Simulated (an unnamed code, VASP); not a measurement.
**Two plane-wave programs on SnBi3O**

```
Sn Bi O
1.0
     6.73679    0.00000    0.00000
    -3.36840    5.83424    0.00000
     0.00000    0.00000    3.90595
Sn Bi O
1 3 1
Direct
  0.00000 0.00000 0.50000
  0.50000 0.00000 0.50000
  0.00000 0.50000 0.50000
  0.50000 0.50000 0.50000
  0.00000 0.00000 0.00000
```

Alike in both runs: functional PBE; k mesh 6 × 6 × 10; occupations gaussian, width 0.1 eV; no spin polarisation.

The unnamed code relaxed the structure, and its values are those at the end. VASP's run is a single point on that final structure, the one shown.

|  | VASP | unnamed code |
| --- | --- | --- |
| version | VASP 6.6.1 | unnamed code |
| potentials or method | VASP PAW PBE potentials, release 64 (Sn_d, Bi_d, O) | scalar-relativistic, plane waves, PAW |
| plane-wave cutoff (eV) | 520 | 420 |
| valence electrons in the cell | 65 | 65 |

```tsv
	VASP	unnamed code	unnamed code less VASP
gap on the k mesh at the Fermi level (eV)	none	none	-
pressure (GPa)	0.0	0.0	-0.01
```

A gap of «none» marks a metal or a gap that the smearing closes.

Neither program's run includes spin-orbit coupling.

How long it took:

- unnamed code: 78 s of wall time on 1 thread of an Arm Neoverse V2, started by `dft run input.yaml --threads 1 --pin off --max-ram 2560MiB --backend cpu --events-out ev --progress --plain --runs-dir out`.

Each time is that of a single run on a host shared with other jobs, which can slow it. The unnamed code's time covers its whole relaxation, of 5 steps. The unnamed code was a development build. These times show the scale of the cost.
